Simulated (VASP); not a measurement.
# Er2O in VASP: further runs, part 2 of 2

VASP 6.6.1. Earlier steps stand in the parts before.

## (3) Single point, PBE

INCAR reads:

```
SYSTEM = Er2O
  ALGO = Normal
  EDIFF = 1E-6
  ENCUT = 600
  GGA = PE
  GGA_COMPAT = .False.
  ISIF = 2
  ISMEAR = 0
  LASPH = .True.
  LCHARG = .False.
  LMAXMIX = 6
  LREAL = .False.
  LWAVE = .False.
  NBANDS = 33
  NELM = 200
  PREC = Accurate
  SIGMA = 0.2
```

KPOINTS reads:

```
k-points
0
Gamma
  6 6 2
  0 0 0
```

POSCAR reads:

```
Er2O
1.0
    3.4671718865     -0.0012337170     -0.0005172440
   -1.7346747521      3.0012250988      0.0018733784
   -0.0019383059      0.0056439679     11.2956102604
Er O
4 2
Direct
    0.3331146302      0.6663020283      0.1192141206
    0.3334935425      0.6662762377      0.6192344395
    0.6669172141      0.3337351688      0.3807894915
    0.6664994449      0.3336948221      0.8807577378
    0.0001359705     -0.0000040427      0.4999317112
   -0.0001608023     -0.0000042142      0.0000724995
```

Potentials or basis: VASP PAW PBE potentials, release 64 (Er_3, O), 4f in core.

Launch:

```bash
cat potpaw_PBE.64/Er_3/POTCAR potpaw_PBE.64/O/POTCAR > POTCAR
mpirun -np 1 vasp_std > vasp.out
```

OUTCAR:

```text
SYSTEM = Er2O
   EDIFF = 1E-6
   ENCUT = 600
   GGA = PE
   ISIF = 2
   ISMEAR = 0
   LASPH = .True.
   LREAL = .False.
   NELM = 200
   PREC = Accurate

 ion  position               nearest neighbor table
   1  0.333  0.666  0.119-   6 2.41   6 2.41   6 2.41   4 3.35   4 3.36   4 3.36   3 3.57   3 3.57
                             3 3.57
   2  0.333  0.666  0.619-   5 2.41   5 2.41   5 2.41   3 3.35   3 3.36   3 3.36   4 3.57   4 3.57
                             4 3.57
   3  0.667  0.334  0.381-   5 2.41   5 2.41   5 2.41   2 3.35   2 3.36   2 3.36   1 3.57   1 3.57
                             1 3.57
   4  0.666  0.334  0.881-   6 2.41   6 2.41   6 2.41   1 3.35   1 3.36   1 3.36   2 3.57   2 3.57
                             2 3.57
   5  0.000  1.000  0.500-   3 2.41   3 2.41   2 2.41   3 2.41   2 2.41   2 2.41
   6  1.000  1.000  0.000-   1 2.41   1 2.41   4 2.41   1 2.41   4 2.41   4 2.41

  LATTYP: Found a triclinic cell.
 ALAT       =     3.4643176025
 B/A-ratio  =     1.0006228803
 C/A-ratio  =     3.6926976538
 COS(alpha) =     0.0004887953
 COS(beta)  =     0.4069135266
 COS(gamma) =     0.4994876299

  Lattice vectors:

 A1 = (   1.7324971344,   2.9999913818,   0.0013561344)
 A2 = (  -1.7346747521,   3.0012250988,   0.0018733784)
 A3 = (   5.1977307150,   3.0044016327,  11.2964491508)

Analysis of symmetry for initial positions (statically):
=====================================================================
 Subroutine PRICEL returns:
 Original cell was already a primitive cell.

 Routine SETGRP: Setting up the symmetry group for a
 triclinic supercell.

 Subroutine GETGRP returns: Found  1 space group operations
 (whereof  1 operations were pure point group operations)
 out of a pool of  2 trial point group operations.

The static configuration has the point symmetry C_1 .

Analysis of symmetry for dynamics (positions and initial velocities):
=====================================================================
 Subroutine PRICEL returns:
 Original cell was already a primitive cell.

 Routine SETGRP: Setting up the symmetry group for a
 triclinic supercell.

 Subroutine GETGRP returns: Found  1 space group operations
 (whereof  1 operations were pure point group operations)
 out of a pool of  2 trial point group operations.

The dynamic configuration has the point symmetry C_1 .

 Subroutine INISYM returns: Found  1 space group operations
 (whereof  1 operations are pure point group operations),
 and found     1 'primitive' translations

----------------------------------------------------------------------------------------

                                     Primitive cell

  volume of cell :     117.5152

  direct lattice vectors                    reciprocal lattice vectors
     3.467171887 -0.001233717 -0.000517244     0.288478830  0.166737579 -0.000033810
    -1.734674752  3.001225099  0.001873378     0.000118561  0.333265897 -0.000166499
    -0.001938306  0.005643968 11.295610260     0.000013190 -0.000047637  0.088529993

  length of vectors
     3.467172145  3.466475458 11.295611837     0.333198825  0.333265960  0.088530007

[... 42 lines left out ...]

 Following reciprocal coordinates:
            Coordinates               Weight
  0.000000  0.000000  0.000000      1.000000
  0.166667  0.000000 -0.000000      2.000000
  0.333333  0.000000  0.000000      2.000000
  0.500000  0.000000  0.000000      1.000000
 -0.000000  0.166667 -0.000000      2.000000
  0.166667  0.166667  0.000000      2.000000
[... 16 lines left out ...]
  0.333333 -0.000000  0.500000      2.000000
  0.500000  0.000000  0.500000      1.000000
 [... further k-points ...]
   k-points           NKPTS =     40   k-points in BZ     NKDIM =     40   number of bands    NBANDS=     33
   number of dos      NEDOS =    301   number of ions     NIONS =      6
   total plane-waves  NPLWV =  70560
   dimension x,y,z NGX =    28 NGY =   28 NGZ =   90
   dimension x,y,z NGXF=    56 NGYF=   56 NGZF=  180
   ions per type =               4   2
   NGX,Y,Z   is equivalent  to a cutoff of  13.43, 13.43, 13.25 a.u.
   NGXF,Y,Z  is equivalent  to a cutoff of  26.85, 26.86, 26.49 a.u.
 SYSTEM =  Er2O
   PREC   = accura    normal or accurate (medium, high low for compatibility)
   ISTART =      0    job   : 0-new  1-cont  2-samecut
   ICHARG =      2    charge: 1-file 2-atom 10-const
   ISPIN  =      1    spin polarized calculation?
   LNONCOLLINEAR =      F non collinear calculations
   LSORBIT =      F    spin-orbit coupling
   LASPH  =      T    aspherical Exc in radial PAW
   ENCUT  =  600.0 eV  44.10 Ry    6.64 a.u.   6.92  6.92 22.56*2*pi/ulx,y,z
   NELM   =    200;   NELMIN=  2; NELMDL= -5     # of ELM steps
   EDIFF  = 0.1E-05   stopping-criterion for ELM
   LREAL  =      F    real-space projection
   EDIFFG = 0.1E-04   stopping-criterion for IOM
   NSW    =      0    number of steps for IOM
   IBRION =     -1    ionic relax: 0-MD 1-quasi-New 2-CG
   NFREE  =      0    steps in history (QN), initial steepest desc. (CG)
   ISIF   =      2    stress and relaxation
   ISYM   =      2    0-nonsym 1-usesym 2-fastsym
   POTIM  = 0.5000    time-step for ionic-motion
   TEBEG  =    0.0;   TEEND  =   0.0 temperature during run
   PSTRESS=    0.0 pullay stress
   NELECT =      48.0000    total number of electrons
   NUPDOWN=      -1.0000    fix difference up-down
   EMIN   =  10.00;   EMAX   =-10.00  energy-range for DOS
   EFERMI =   0.00;   METHOD = LEGACY
   ISMEAR =     0;   SIGMA  =   0.20  broadening in eV -4-tet -1-fermi 0-gaus
   EFERMI_NEDOS =   21; number of points for ismear=-14 and -15
   IALGO  =     38    algorithm
   IMIX   =      4    mixing-type and parameters
     AMIX     =   0.40;   BMIX     =  1.00
     AMIX_MAG =   1.60;   BMIX_MAG =  1.00
  volume/ion in A,a.u.               =      19.59       132.17
  Fermi-wavevector in a.u.,A,eV,Ry     =   1.214667  2.295388 20.074248  1.475416
  Thomas-Fermi vector in A             =   2.350079
   LORBIT       =      0    0 simple, 1 ext, 2 COOP (PROOUT), +10 PAW based schemes
   GGA     = PE    functional components
   LHFCALC =     F    Hartree Fock is set to
   AEXX    =    0.0000 exact exchange contribution
   IVDW    =     0    specifies the selected vdW correction
   LEPSILON=     F    determine dielectric tensor
   LRPA    =     F    only Hartree local field effects (RPA)
 non-spin polarized calculation
 Gauss-broadening in eV      SIGMA  =   0.20
  energy-cutoff  :      600.00
  volume of cell :      117.52
 maximum number of plane-waves:      3941
   NGX = 13   NGY = 13   NGZ = 45

 number of electron      48.0000000 magnetization

 Free energy of the ion-electron system (eV)
  ---------------------------------------------------
  ext. energy  EPLUGINS =         0.00000000
  ---------------------------------------------------
  free energy    TOTEN  =       -38.85154885 eV

  energy without entropy =      -38.71804191  energy(sigma->0) =      -38.78479538

 E-fermi :   4.1611     XC(G=0): -10.6959

 val. band max:        4.1310796884   @ k =   0.5000   0.1667  -0.0000
 cond. band min:       4.1854655552   @ k =  -0.1667   0.1667   0.5000
 fundamental gap:      0.0543858667
 Fermi energy:         4.1610858792

 k-point     1 :       0.0000    0.0000    0.0000
  band No.  band energies     occupation
      1     -21.0859      2.00000
      2     -20.8711      2.00000
      3     -20.3795      2.00000
      4     -20.1839      2.00000
      5     -20.1829      2.00000
      6     -20.1542      2.00000
[... 853 lines left out ...]
     32       8.5816      0.00000
     33       8.9782      0.00000

 [... further k-points ...]

------------------------ aborting loop because EDIFF is reached ----------------------------------------

  FORCE on cell =-STRESS in cart. coord.  units (eV):
  Direction    XX          YY          ZZ          XY          YZ          ZX
  --------------------------------------------------------------------------------------
  -------------------------------------------------------------------------------------
  Total        0.5993432      0.6481652      0.5955602      0.0300498     -0.0038743      0.0015084
  in kB        8.1713148      8.8369440      8.1197386      0.4096925     -0.0528215      0.0205649
  external PRESSURE =       8.3759992 kB  Pullay stress =       0.0000000 kB

 VOLUME and BASIS-vectors are now :
 -----------------------------------------------------------------------------
  energy-cutoff  :      600.00
  volume of cell :      117.52
      direct lattice vectors                 reciprocal lattice vectors
     3.467171887 -0.001233717 -0.000517244     0.288478830  0.166737579 -0.000033810
    -1.734674752  3.001225099  0.001873378     0.000118561  0.333265897 -0.000166499
    -0.001938306  0.005643968 11.295610260     0.000013190 -0.000047637  0.088529993

 POSITION                                       TOTAL-FORCE (eV/Angst)
 -----------------------------------------------------------------------------------
     -0.00108      1.99998      1.34767         0.000676      0.000188      0.033373
     -0.00069      2.00273      6.99571        -0.000835      0.000481      0.032964
      1.73266      1.00294      4.30153        -0.000942     -0.000618     -0.034245
      1.73031      1.00564      9.94898         0.000598     -0.000223     -0.031822
     -1.73517      3.00403      5.64891         0.000696      0.000143      0.001552
      1.73195      2.99998      0.00218        -0.000192      0.000029     -0.001822
 -----------------------------------------------------------------------------------
    total drift:                                0.000007      0.000007      0.000097

  FREE ENERGIE OF THE ION-ELECTRON SYSTEM (eV)
  ---------------------------------------------------
  free  energy   TOTEN  =       -38.8515488515 eV

  energy  without entropy=      -38.7180419062  energy(sigma->0) =      -38.78479538
```

Run time: 2.2 min. Hardware: 1 thread of Intel Xeon 6975P-C (Granite Rapids), shared host; peak memory 0.33 GiB.

Results:

```yaml
Free_energy: -38.8515 eV
Pressure: 0.8 GPa
Largest_force: 0.034 eV/Å
Band_gap_on_the_k_mesh: zero (bands 24 and 25 overlap by 0.62 eV)
```

Forces on the atoms (eV/Å):
```
Er   0.001  0.000  0.033
Er  -0.001  0.000  0.033
Er  -0.001 -0.001 -0.034
Er   0.001  0.000 -0.032
O    0.001  0.000  0.002
O    0.000  0.000 -0.002
```

Caveat: spin-orbit coupling is left out, which moves the levels of the heavy elements; the 4f electrons are frozen in the core, so they carry no moment and show no levels; the run has no spin polarisation.

## (4) Single point, PBE

INCAR reads:

```
ALGO     = Normal         # electronic algorithm
EDIFF    = 1E-6           # SCF threshold, eV
ENCUT    = 600            # plane-wave cutoff, eV
GGA      = PE             # functional
GGA_COMPAT= F            
ISIF     = 2              # what is computed and relaxed
ISMEAR   = 0              # smearing method
LASPH    = T              # aspherical terms in the spheres
LCHARG   = F              # write CHGCAR
LMAXMIX  = 6              # l up to which the mixer works
LREAL    = F              # projectors in reciprocal space
LWAVE    = F              # write WAVECAR
NBANDS   = 19             # bands
NELM     = 200            # most SCF steps
PREC     = Accurate       # precision mode
SIGMA    = 0.1            # smearing width, eV
```

KPOINTS reads:

```
k-points
0
Gamma
  18 18 8
```

POSCAR reads:

```
Er2O
1.0
    3.4719893889      0.0000000000      0.0000000000
   -1.7359946945      3.0068310125      0.0000000000
    0.0000000000      0.0000000000      5.6221514434
Er O
2 1
Direct
    0.3333333333      0.6666666667      0.2377968418
    0.6666666667      0.3333333333      0.7622031582
    0.0000000000      0.0000000000      0.0000000000
```

Launch:

```bash
cat potpaw_PBE.64/Er_3/POTCAR potpaw_PBE.64/O/POTCAR > POTCAR
mpirun -np 1 vasp_std > vasp.out
```

It took 2.5 min on 1 thread of Intel Xeon 6975P-C (Granite Rapids), shared host; peak memory 0.44 GiB.

The run converged. Its results:

```
Free energy            : -19.4002 eV
Pressure               : 0.8 GPa
Largest force          : 0.035 eV/Å
Band gap on the k mesh : zero (bands 12 and 13 overlap by 0.81 eV)
```

Forces on the atoms (eV/Å):
```
Er   0.000  0.000  0.035
Er   0.000  0.000 -0.035
O    0.000  0.000  0.000
```

Levels at points of the mesh, in eV from the Fermi level:
```csv
k point,band 9,band 10,band 11,band 12,band 13,band 14,band 15,band 16
"(0.00, 0.00, 0.00)",-5.40,-5.40,-3.69,0.53,1.98,2.40,2.40,3.31
"(0.50, 0.00, 0.00)",-5.41,-5.36,-1.34,-0.22,-0.04,2.86,3.48,3.88
"(0.00, 0.00, 0.50)",-5.43,-5.43,-1.79,-1.10,1.82,1.82,1.98,2.05
"(0.50, 0.00, 0.50)",-5.38,-5.37,-0.65,-0.23,-0.11,1.20,3.66,4.25
```

Caveat: spin-orbit coupling is left out, which moves the levels of the heavy elements; the 4f electrons are frozen in the core, so they carry no moment and show no levels; the run has no spin polarisation. Spin polarisation is off, so any magnetic state and its effect on volume and gap are missing.

## (5) Summary

| cell | k mesh | smearing | gap on the mesh (eV) | pressure (GPa) | largest force (eV/Å) |
| --- | --- | --- | --- | --- | --- |
| a = 3.472, b = 3.472, c = 11.244 Å, angles 90.0, 90.0, 120.0°, 6 atoms, atomic positions A | 6 × 6 × 2 | gaussian 0.2 eV | none | 1.0 | 0.06 |
| a = 3.467, b = 3.466, c = 11.296 Å, angles 89.9, 90.0, 120.0°, 6 atoms, atomic positions A | 6 × 6 × 2 | gaussian 0.2 eV | none | 0.8 | 0.03 |
| a = 3.472, b = 3.472, c = 5.622 Å, angles 90.0, 90.0, 120.0°, 3 atoms, atomic positions B | 18 × 18 × 8 | gaussian 0.1 eV | none | 0.8 | 0.04 |

Alike in all rows: task single point; level PBE; potentials or basis VASP PAW PBE potentials, release 64 (Er_3, O), 4f in core; no spin polarisation; cutoff (eV) 600.

Caveats: spin-orbit coupling is left out, which moves the levels of the heavy elements; the 4f electrons are frozen in the core, so they carry no moment and show no levels; the run has no spin polarisation.

Absolute energies hang on the potentials; compare differences alone.
